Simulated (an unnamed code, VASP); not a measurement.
## One calculation of SnO2, two programs

Contents of POSCAR:

```
SnO2
1.0
    4.8274600320      0.0000000000      0.0000000000
    0.0000000000      4.8274600320      0.0000000000
    0.0000000000      0.0000000000      3.2379533422
Sn O
2 4
Direct
    0.4999999998      0.4999999998      0.4999999997
    0.0000000000      0.0000000000      0.0000000000
    0.1931271451      0.8068728545      0.4999999997
    0.8068728545      0.1931271451      0.4999999997
    0.3068728547      0.3068728547      0.0000000000
    0.6931271449      0.6931271449      0.0000000000
```

INCAR.step1

```
SYSTEM = SnO2
PREC = Accurate
ENCUT = 660
ISMEAR = -1
SIGMA = 0.01
LREAL = .FALSE.
LASPH = .TRUE.
NELM = 120
NBANDS = 35
GGA = PE
ALGO = Normal
EDIFF = 1E-5
LWAVE = .TRUE.
LCHARG = .FALSE.
GGA_COMPAT = .FALSE.
```

Contents of INCAR.step2:

```
SYSTEM = SnO2
PREC = Accurate
ENCUT = 660
EDIFF = 1E-6
ISMEAR = -1
SIGMA = 0.01
LREAL = .FALSE.
LASPH = .TRUE.
NELM = 120
ALGO = Normal
ISIF = 2
LWAVE = .FALSE.
LCHARG = .TRUE.
METAGGA = R2SCAN
LMIXTAU = .TRUE.
LELF = .TRUE.
LVHAR = .TRUE.
NBANDS = 35
ISTART = 1
GGA_COMPAT = .FALSE.
```

KPOINTS

```
regular mesh
0
G
  6 6 9
  0 0 0
```

Input for the unnamed code:

```yaml
crystal:
  lattice:
    - [4.827460032, 0.0, 0.0]
    - [0.0, 4.827460032, 0.0]
    - [0.0, 0.0, 3.2379533422]
  atoms:
    - { symbol: Sn, position: [0.4999999998, 0.4999999998, 0.4999999997] }
    - { symbol: Sn, position: [0.0, 0.0, 0.0] }
    - { symbol: O, position: [0.1931271451, 0.8068728545, 0.4999999997] }
    - { symbol: O, position: [0.8068728545, 0.1931271451, 0.4999999997] }
    - { symbol: O, position: [0.3068728547, 0.3068728547, 0.0] }
    - { symbol: O, position: [0.6931271449, 0.6931271449, 0.0] }
basis:
  ecutwfc: 500.0
  ecutrho_ratio: 4
  xc_grid: 2
  precision: f64
hamiltonian:
  xc: r2scan
  pseudopotentials: { kind: paw, paw: { folder: soft_1 } }
scf:
  max_iter: 60
  self_checks: high
  occupations: { method: fermi_dirac, width: 0.01 }
kpoints:
  mp_grid: { grid: [6, 6, 9] }
  band_path: { path: [VBM, CBM], npoints: 1 }
checkpoint:
  write: "../edges.r2scan.run"
  compress: false
  write_wavefunctions: true
  write_every: 100000
```

Alike in both runs: task single point; functional r2SCAN; k mesh 6 × 6 × 9; occupations fermi-dirac, width 0.01 eV; no spin polarisation.

|  | VASP | unnamed code |
| --- | --- | --- |
| version | VASP 6.6.1 | unnamed code |
| potentials or method | VASP PAW PBE potentials, release 64 (Sn_d, O) | plane-wave PAW DFT |
| plane-wave cutoff (eV) | 660 | 500 |
| valence electrons in the cell | 52 | 52 |

The unnamed code gave:

```
gap on the k mesh at the Fermi level (eV) : 1.35
```

Question: Estimate VASP's values.

Answer: gap on the k mesh at the Fermi level (eV): 1.36.

VASP's potentials were made for PBE, not for r2SCAN.

Run times:

|  | unnamed code | VASP |
| --- | --- | --- |
| wall time | 4.7 s | not given |
| run on | 4 threads | 1 core |
| processor | AMD EPYC 7R13 (Zen 3) | Intel Xeon 8259CL |
| launch command | `dft run input.yaml --threads 4 --pin off --max-ram 42393MiB --backend cpu --events-out ev --progress --plain --runs-dir out` | `mpirun -np 1 vasp_std > vasp.out` |

Each time is that of a single run on a host shared with other jobs, which can slow it. A time includes anything else that the run computed. The unnamed code was a development build. These times show the scale of the cost.
